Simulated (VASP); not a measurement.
# Mo (Im-3m) in VASP: a series of runs

The runs below take Mo through single point, with PBEsol.

All numbers are computed with VASP 6.6.1; they aren't measurements. Logs are shortened: lines on timing, memory, paths and dates and some standing lists are left out, and cuts for length are marked.

### 1 The cell of the first run

It takes space group Im-3m (No. 229, cubic). The conventional cell has a = 3.220 Å, b = 3.220 Å, c = 3.220 Å, α = 90.00°, β = 90.00°, γ = 90.00°. Within 3.7 Å of Mo (site symmetry m-3m) lie 14 Mo at 2.79 to 3.22 Å.

### 2 Single point, PBEsol (16.70 Å³/atom)

Input file INCAR:

```
SYSTEM = Mo
  ALGO = Normal
  EDIFF = 1E-6
  ENCUT = 500
  GGA = PS
  GGA_COMPAT = .FALSE.
  ISIF = 2
  ISMEAR = 0
  LASPH = .TRUE.
  LCHARG = .FALSE.
  LREAL = .FALSE.
  LWAVE = .FALSE.
  NBANDS = 13
  NELM = 120
  PREC = Accurate
  SIGMA = 0.1
```

Input file KPOINTS:

```
k-points
0
G
  18 18 18
  0 0 0
```

Input file POSCAR:

```
Mo
1.0
   -1.6102416241      1.6102416241      1.6102416241
    1.6102416241     -1.6102416241      1.6102416241
    1.6102416241      1.6102416241     -1.6102416241
Mo
1
Direct
    0.0000000000      0.0000000000      0.0000000000
```

Potentials or basis: VASP PAW PBE potentials, release 64 (Mo_sv).

Started as:

```bash
cat potpaw_PBE.64/Mo_sv/POTCAR > POTCAR
mpirun -np 1 vasp_std > vasp.out
```

OUTCAR:

```text
SYSTEM = Mo
   EDIFF = 1E-6
   ENCUT = 500
   GGA = PS
   ISIF = 2
   ISMEAR = 0
   LASPH = .TRUE.
   LREAL = .FALSE.
   NELM = 120
   PREC = Accurate

 ion  position               nearest neighbor table
   1  0.000  0.000  0.000-

  LATTYP: Found a body centered cubic cell.
 ALAT       =     3.2204832482

  Lattice vectors:

 A1 = (  -1.6102416241,   1.6102416241,   1.6102416241)
 A2 = (   1.6102416241,  -1.6102416241,   1.6102416241)
 A3 = (   1.6102416241,   1.6102416241,  -1.6102416241)

Analysis of symmetry for initial positions (statically):
=====================================================================
 Subroutine PRICEL returns:
 Original cell was already a primitive cell.

 Routine SETGRP: Setting up the symmetry group for a
 body centered cubic supercell.

 Subroutine GETGRP returns: Found 48 space group operations
 (whereof 48 operations were pure point group operations)
 out of a pool of 48 trial point group operations.

The static configuration has the point symmetry O_h .

Analysis of symmetry for dynamics (positions and initial velocities):
=====================================================================
 Subroutine PRICEL returns:
 Original cell was already a primitive cell.

 Routine SETGRP: Setting up the symmetry group for a
 body centered cubic supercell.

 Subroutine GETGRP returns: Found 48 space group operations
 (whereof 48 operations were pure point group operations)
 out of a pool of 48 trial point group operations.

The dynamic configuration has the point symmetry O_h .

 Subroutine INISYM returns: Found 48 space group operations
 (whereof 48 operations are pure point group operations),
 and found     1 'primitive' translations

----------------------------------------------------------------------------------------

                                     Primitive cell

  volume of cell :      16.7006

  direct lattice vectors                    reciprocal lattice vectors
    -1.610241624  1.610241624  1.610241624     0.000000000  0.310512405  0.310512405
     1.610241624 -1.610241624  1.610241624     0.310512405  0.000000000  0.310512405
     1.610241624  1.610241624 -1.610241624     0.310512405  0.310512405  0.000000000

  length of vectors
     2.789020305  2.789020305  2.789020305     0.439130855  0.439130855  0.439130855

  position of ions in fractional coordinates (direct lattice)
     0.000000000  0.000000000  0.000000000

  ion indices of the primitive-cell ions
   primitive index   ion index
                 1           1

----------------------------------------------------------------------------------------

 KPOINTS: k-points

Automatic generation of k-mesh.
 Grid dimensions read from file:
 generate k-points for:   18   18   18

 Generating k-lattice:

  Cartesian coordinates                     Fractional coordinates (reciprocal lattice)
     0.000000000  0.017250689  0.017250689     0.055555556  0.000000000  0.000000000
     0.017250689  0.000000000  0.017250689     0.000000000  0.055555556  0.000000000
     0.017250689  0.017250689  0.000000000     0.000000000  0.000000000  0.055555556

  Length of vectors
     0.024396159  0.024396159  0.024396159

  Shift w.r.t. Gamma in fractional coordinates (k-lattice)
     0.000000000  0.000000000  0.000000000

 Subroutine IBZKPT returns following result:
 ===========================================

 Found    195 irreducible k-points:

 Following reciprocal coordinates:
            Coordinates               Weight
  0.000000  0.000000  0.000000      1.000000
  0.055556  0.000000  0.000000     12.000000
  0.111111  0.000000  0.000000     12.000000
  0.166667  0.000000  0.000000     12.000000
  0.222222  0.000000  0.000000     12.000000
  0.277778  0.000000  0.000000     12.000000
[... 16 lines left out ...]
  0.333333  0.111111  0.000000     48.000000
  0.388889  0.111111  0.000000     48.000000
 [... further k-points ...]
   k-points           NKPTS =    195   k-points in BZ     NKDIM =    195   number of bands    NBANDS=     13
   number of dos      NEDOS =    301   number of ions     NIONS =      1
   total plane-waves  NPLWV =   8000
   dimension x,y,z NGX =    20 NGY =   20 NGZ =   20
   dimension x,y,z NGXF=    40 NGYF=   40 NGZF=   40
   ions per type =               1
   NGX,Y,Z   is equivalent  to a cutoff of  11.92, 11.92, 11.92 a.u.
   NGXF,Y,Z  is equivalent  to a cutoff of  23.84, 23.84, 23.84 a.u.
 SYSTEM =  Mo
   PREC   = accura    normal or accurate (medium, high low for compatibility)
   ISTART =      0    job   : 0-new  1-cont  2-samecut
   ICHARG =      2    charge: 1-file 2-atom 10-const
   ISPIN  =      1    spin polarized calculation?
   LNONCOLLINEAR =      F non collinear calculations
   LSORBIT =      F    spin-orbit coupling
   LASPH  =      T    aspherical Exc in radial PAW
   ENCUT  =  500.0 eV  36.75 Ry    6.06 a.u.   5.09  5.09  5.09*2*pi/ulx,y,z
   NELM   =    120;   NELMIN=  2; NELMDL= -5     # of ELM steps
   EDIFF  = 0.1E-05   stopping-criterion for ELM
   LREAL  =      F    real-space projection
   EDIFFG = 0.1E-04   stopping-criterion for IOM
   NSW    =      0    number of steps for IOM
   IBRION =     -1    ionic relax: 0-MD 1-quasi-New 2-CG
   NFREE  =      0    steps in history (QN), initial steepest desc. (CG)
   ISIF   =      2    stress and relaxation
   ISYM   =      2    0-nonsym 1-usesym 2-fastsym
   POTIM  = 0.5000    time-step for ionic-motion
   TEBEG  =    0.0;   TEEND  =   0.0 temperature during run
   PSTRESS=    0.0 pullay stress
   NELECT =      14.0000    total number of electrons
   NUPDOWN=      -1.0000    fix difference up-down
   EMIN   =  10.00;   EMAX   =-10.00  energy-range for DOS
   EFERMI =   0.00;   METHOD = LEGACY
   ISMEAR =     0;   SIGMA  =   0.10  broadening in eV -4-tet -1-fermi 0-gaus
   EFERMI_NEDOS =   21; number of points for ismear=-14 and -15
   IALGO  =     38    algorithm
   IMIX   =      4    mixing-type and parameters
     AMIX     =   0.40;   BMIX     =  1.00
     AMIX_MAG =   1.60;   BMIX_MAG =  1.00
  volume/ion in A,a.u.               =      16.70       112.70
  Fermi-wavevector in a.u.,A,eV,Ry     =   1.543618  2.917015 32.419365  2.382756
  Thomas-Fermi vector in A             =   2.649255
   LORBIT       =      0    0 simple, 1 ext, 2 COOP (PROOUT), +10 PAW based schemes
   GGA     = PS    functional components
   LHFCALC =     F    Hartree Fock is set to
   AEXX    =    0.0000 exact exchange contribution
   IVDW    =     0    specifies the selected vdW correction
   LEPSILON=     F    determine dielectric tensor
   LRPA    =     F    only Hartree local field effects (RPA)
 non-spin polarized calculation
 Gauss-broadening in eV      SIGMA  =   0.10
  energy-cutoff  :      500.00
  volume of cell :       16.70
 maximum number of plane-waves:       436
   NGX = 11   NGY = 11   NGZ = 11

 number of electron      14.0000000 magnetization

 Free energy of the ion-electron system (eV)
  ---------------------------------------------------
  ext. energy  EPLUGINS =         0.00000000
  ---------------------------------------------------
  free energy    TOTEN  =       -11.68913031 eV

  energy without entropy =      -11.68591976  energy(sigma->0) =      -11.68752504

 E-fermi :  11.4293     XC(G=0): -13.1589

 val. band max:       11.4046934628   @ k =  -0.1667   0.1667   0.1111
 cond. band min:      11.4324701840   @ k =   0.3889   0.1111   0.0556
 fundamental gap:      0.0277767212
 Fermi energy:        11.4292726723

 k-point     1 :       0.0000    0.0000    0.0000
  band No.  band energies     occupation
      1     -49.7678      2.00000
      2     -23.1921      2.00000
      3     -23.1921      2.00000
      4     -23.1921      2.00000
      5       4.3753      2.00000
      6      10.1836      2.00000
      7      10.1836      2.00000
      8      10.1836      2.00000
      9      12.9563      0.00000
     10      12.9563      0.00000
     11      26.1293      0.00000
     12      26.1293      0.00000
     13      26.1293      0.00000

 k-point     2 :       0.0556    0.0000    0.0000
  band No.  band energies     occupation
      1     -49.7617      2.00000
      2     -23.2287      2.00000
      3     -23.2036      2.00000
      4     -23.1923      2.00000
      5       4.5031      2.00000
      6      10.1136      2.00000
      7      10.1728      2.00000
      8      10.3014      2.00000
      9      12.8545      0.00000
     10      12.9586      0.00000
     11      26.2210      0.00000
     12      26.3429      0.00000
     13      26.3608      0.00000

 k-point     3 :       0.1111    0.0000    0.0000
  band No.  band energies     occupation
      1     -49.7443      2.00000
      2     -23.3333      2.00000
      3     -23.2364      2.00000
      4     -23.1929      2.00000
      5       4.8699      2.00000
      6       9.9184      2.00000
      7      10.1235      2.00000
      8      10.6497      2.00000
      9      12.6276      0.00000
     10      12.9699      0.00000
     11      26.4328      0.00000
     12      26.9229      0.00000
     13      26.9660      0.00000

 k-point     4 :       0.1667    0.0000    0.0000
  band No.  band energies     occupation
      1     -49.7175      2.00000
      2     -23.4911      2.00000
      3     -23.2864      2.00000
      4     -23.1939      2.00000
      5       5.4194      2.00000
      6       9.6364      2.00000
      7      10.0150      2.00000
      8      11.2138      1.99769
      9      12.4455      0.00000
     10      13.0005      0.00000
     11      26.5490      0.00000
     12      27.4140      0.00000
     13      27.9514      0.00000

 k-point     5 :       0.2222    0.0000    0.0000
  band No.  band energies     occupation
      1     -49.6845      2.00000
      2     -23.6811      2.00000
      3     -23.3470      2.00000
      4     -23.1951      2.00000
      5       6.0311      2.00000
      6       9.3145      2.00000
      7       9.9217      2.00000
      8      11.9667      0.00000
      9      12.4244      0.00000
     10      13.0609      0.00000
     11      26.2597      0.00000
     12      27.2601      0.00000
     13      29.2350      0.00000
[... 257 lines left out ...]
 k-point    22 :       0.2778    0.1111    0.0000
  band No.  band energies     occupation
      1     -49.6069      2.00000
      2     -24.0598      2.00000
      3     -23.4934      2.00000
      4     -23.2455      2.00000
      5       7.0067      2.00000
      6       8.7678      2.00000
      7      10.0650      2.00000
      8      12.5102      0.00000
      9      13.4984      0.00000
     10      14.5330      0.00000
     11      24.5438      0.00000
     12      25.3628      0.00000
     13      29.5465      0.00000

 k-point    23 :       0.3333    0.1111    0.0000
  band No.  band energies     occupation
      1     -49.5811      2.00000
      2     -24.1833      2.00000
      3     -23.5523      2.00000
      4     -23.2478      2.00000
      5       6.9451      2.00000
      6       8.5759      2.00000
      7      10.7466      2.00000
      8      12.7465      0.00000
      9      13.6457      0.00000
     10      15.5570      0.00000
     11      23.3053      0.00000
     12      24.4492      0.00000
     13      28.3743      0.00000

 k-point    24 :       0.3889    0.1111    0.0000
  band No.  band energies     occupation
      1     -49.5642      2.00000
      2     -24.2629      2.00000
      3     -23.5908      2.00000
      4     -23.2492      2.00000
      5       6.8415      2.00000
      6       8.4580      2.00000
      7      11.3427      1.77941
      8      12.8522      0.00000
      9      13.8691      0.00000
     10      16.3656      0.00000
     11      22.2320      0.00000
     12      23.9001      0.00000
     13      27.5217      0.00000

 [... further k-points ...]

------------------------ aborting loop because EDIFF is reached ----------------------------------------

  FORCE on cell =-STRESS in cart. coord.  units (eV):
  Direction    XX          YY          ZZ          XY          YZ          ZX
  --------------------------------------------------------------------------------------
  -------------------------------------------------------------------------------------
  Total       -2.0539109     -2.0539109     -2.0539109      0.0000000      0.0000000      0.0000000
  in kB     -197.0421062   -197.0421062   -197.0421062      0.0000000      0.0000000      0.0000000
  external PRESSURE =    -197.0421062 kB  Pullay stress =       0.0000000 kB

 VOLUME and BASIS-vectors are now :
 -----------------------------------------------------------------------------
  energy-cutoff  :      500.00
  volume of cell :       16.70
      direct lattice vectors                 reciprocal lattice vectors
    -1.610241624  1.610241624  1.610241624     0.000000000  0.310512405  0.310512405
     1.610241624 -1.610241624  1.610241624     0.310512405  0.000000000  0.310512405
     1.610241624  1.610241624 -1.610241624     0.310512405  0.310512405  0.000000000

 POSITION                                       TOTAL-FORCE (eV/Angst)
 -----------------------------------------------------------------------------------
      0.00000      0.00000      0.00000        -0.000000     -0.000000     -0.000000
 -----------------------------------------------------------------------------------
    total drift:                                0.000000     -0.000000      0.000000

  FREE ENERGIE OF THE ION-ELECTRON SYSTEM (eV)
  ---------------------------------------------------
  free  energy   TOTEN  =       -11.6891303098 eV

  energy  without entropy=      -11.6859197636  energy(sigma->0) =      -11.68752504
```

It took 40 s on 1 thread of Intel Xeon (Emerald Rapids), shared host; peak memory 0.15 GiB.

What came out:

```
Free energy            : -11.6891 eV
Pressure               : -19.7 GPa
Band gap on the k mesh : zero (bands 7 and 8 overlap by 4.89 eV)
```

Levels at points of the mesh, in eV from the Fermi level:
| k point | band 5 | band 6 | band 7 | band 8 | band 9 | band 10 |
| --- | --- | --- | --- | --- | --- | --- |
| (0.00, 0.00, 0.00) | -7.05 | -1.25 | -1.25 | -1.25 | 1.53 | 1.53 |
| (0.50, 0.00, 0.00) | -4.96 | -3.11 | 1.38 | 1.53 | 2.10 | 4.33 |
| (0.50, 0.50, 0.50) | -4.98 | -4.98 | 3.64 | 3.64 | 3.64 | 8.53 |

Caveat: the cell stands under tension; the PAW data sets were made with another functional, which shifts forces and pressure a little.

### 3 Single point, PBEsol (13.94 Å³/atom)

This run uses another cell than the first one, of 13.94 Å³/atom.

Input file INCAR:

```
ALGO     = Normal         # electronic algorithm
EDIFF    = 1E-6           # SCF threshold, eV
ENCUT    = 500            # plane-wave cutoff, eV
GGA      = PS             # functional
GGA_COMPAT= F            
ISIF     = 2              # what is computed and relaxed
ISMEAR   = 0              # smearing method
LASPH    = T              # aspherical terms in the spheres
LCHARG   = F              # write CHGCAR
LREAL    = F              # projectors in reciprocal space
LWAVE    = F              # write WAVECAR
NBANDS   = 13             # bands
NELM     = 120            # most SCF steps
PREC     = Accurate       # precision mode
SIGMA    = 0.1            # smearing width, eV
```

Input file KPOINTS:

```
k-points
0
Gamma
  18 18 18
```

Input file POSCAR:

```
Mo
1.0
   -1.5162216034      1.5162216034      1.5162216034
    1.5162216034     -1.5162216034      1.5162216034
    1.5162216034      1.5162216034     -1.5162216034
Mo
1
Direct
    0.0000000000      0.0000000000      0.0000000000
```

Potentials or basis: VASP PAW PBE potentials, release 64 (Mo_sv).

Started as:

```bash
cat potpaw_PBE.64/Mo_sv/POTCAR > POTCAR
mpirun -np 1 vasp_std > vasp.out
```

It took 42 s on 1 thread of Intel Xeon 8481C, shared host; peak memory 0.15 GiB.

It converged, with:

| Quantity | Value |
| --- | --- |
| Free energy | -11.6425 eV |
| Pressure | 33.4 GPa |
| Band gap on the k mesh | zero (bands 7 and 8 overlap by 6.32 eV) |

Levels at points of the mesh, in eV from the Fermi level:
| k point | band 4 | band 5 | band 6 | band 7 | band 8 | band 9 | band 10 | band 11 |
| --- | --- | --- | --- | --- | --- | --- | --- | --- |
| (0.00, 0.00, 0.00) | -34.25 | -7.66 | -1.65 | -1.65 | -1.65 | 1.81 | 1.81 | 14.91 |
| (0.50, 0.00, 0.00) | -34.28 | -6.12 | -4.04 | 1.93 | 2.09 | 2.66 | 5.60 | 12.10 |
| (0.50, 0.50, 0.50) | -35.61 | -6.46 | -6.46 | 4.67 | 4.67 | 4.67 | 9.94 | 9.94 |

Caveat: the cell stands under pressure; the PAW data sets were made with another functional, which shifts forces and pressure a little.

### 4 Single point, PBEsol (14.40 Å³/atom)

This run uses another cell than the first one, of 14.40 Å³/atom.

Input file INCAR:

```
SYSTEM = Mo
  ALGO = Normal
  EDIFF = 1E-6
  ENCUT = 500
  GGA = PS
  GGA_COMPAT = .False.
  ISIF = 2
  ISMEAR = 0
  LASPH = .True.
  LCHARG = .False.
  LREAL = .False.
  LWAVE = .False.
  NBANDS = 13
  NELM = 120
  PREC = Accurate
  SIGMA = 0.1
```

Input file KPOINTS:

```
k-points
0
Gamma
  18 18 18
  0 0 0
```

Input file POSCAR:

```
Mo
1.0
   -1.5327035643      1.5327035643      1.5327035643
    1.5327035643     -1.5327035643      1.5327035643
    1.5327035643      1.5327035643     -1.5327035643
Mo
1
Direct
    0.0000000000      0.0000000000      0.0000000000
```

Started as:

```bash
cat potpaw_PBE.64/Mo_sv/POTCAR > POTCAR
mpirun -np 1 vasp_std > vasp.out
```

Run time: 13 s. Hardware: 1 thread of Intel Xeon 8481C, shared host; peak memory 0.15 GiB.

It converged, with:

```
Free energy            : -11.7197 eV
Pressure               : 20.7 GPa
Band gap on the k mesh : zero (bands 7 and 8 overlap by 6.04 eV)
```

Levels at points of the mesh, in eV from the Fermi level:
```csv
k point,band 3,band 4,band 5,band 6,band 7,band 8,band 9,band 10,band 11,band 12
"(0.00, 0.00, 0.00)",-34.33,-34.33,-7.57,-1.57,-1.57,-1.57,1.76,1.76,14.88,14.88
"(0.50, 0.00, 0.00)",-34.90,-34.35,-5.90,-3.86,1.85,1.93,2.55,5.35,12.05,12.93
"(0.50, 0.50, 0.50)",-35.57,-35.57,-6.17,-6.17,4.47,4.47,4.47,9.66,9.66,9.66
```

Caveat: the cell stands under pressure; the PAW data sets were made with another functional, which shifts forces and pressure a little.

### 5 Summary

| cell | gap on the mesh (eV) | pressure (GPa) |
| --- | --- | --- |
| a = 2.789 Å, angles 109.5°, 1 atom | none | -19.7 |
| a = 2.626 Å, angles 109.5°, 1 atom | none | 33.4 |
| a = 2.655 Å, angles 109.5°, 1 atom | none | 20.7 |

Alike in all rows: task single point; level PBEsol; potentials or basis VASP PAW PBE potentials, release 64 (Mo_sv); no spin polarisation; k mesh 18 × 18 × 18; cutoff (eV) 500; smearing gaussian 0.1 eV.

Caveats: the PAW data sets were made with another functional, which shifts forces and pressure a little; the cell stands under pressure (at least some runs); the cell stands under tension (at least some runs).

Absolute energies hang on the potentials; compare differences alone.

The gap in the log of VASP goes by the Fermi energy; the results here count the filled bands.